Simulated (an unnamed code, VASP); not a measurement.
# BaTiO3: VASP beside the unnamed code

```
CELL_PARAMETERS angstrom
3.95560 0.00000 0.00000
0.00000 3.95560 0.00000
0.00000 0.00000 4.04336
ATOMIC_POSITIONS crystal
Ba 0.00000 0.00000 0.99812
Ti 0.50000 0.50000 0.48293
O 0.50000 0.50000 0.02776
O 0.50000 0.00000 0.51710
O 0.00000 0.50000 0.51710
```

Alike in both runs: functional PBEsol; k mesh 8 × 8 × 8; no spin polarisation.

The unnamed code relaxed the structure, and its values are those at the end. VASP's run is a single point on that final structure, the one shown.

|  | VASP | unnamed code |
| --- | --- | --- |
| version | VASP 6.6.1 | unnamed code |
| potentials or method | VASP PAW PBE potentials, release 64 (Ba_sv, Ti_sv, O), cutoff 600 eV | plane waves, PAW |
| occupations | gaussian, width 0.01 eV | fixed |
| valence electrons in the cell | 40 | 40 |

```csv
,VASP,unnamed code,unnamed code less VASP
pressure (GPa),1.8,0.0,-1.80
rms of the force components (eV/Å),0.021,0.000,-0.0210
```

VASP's potentials were made for PBE, not for PBEsol.

Neither program's run includes spin-orbit coupling.
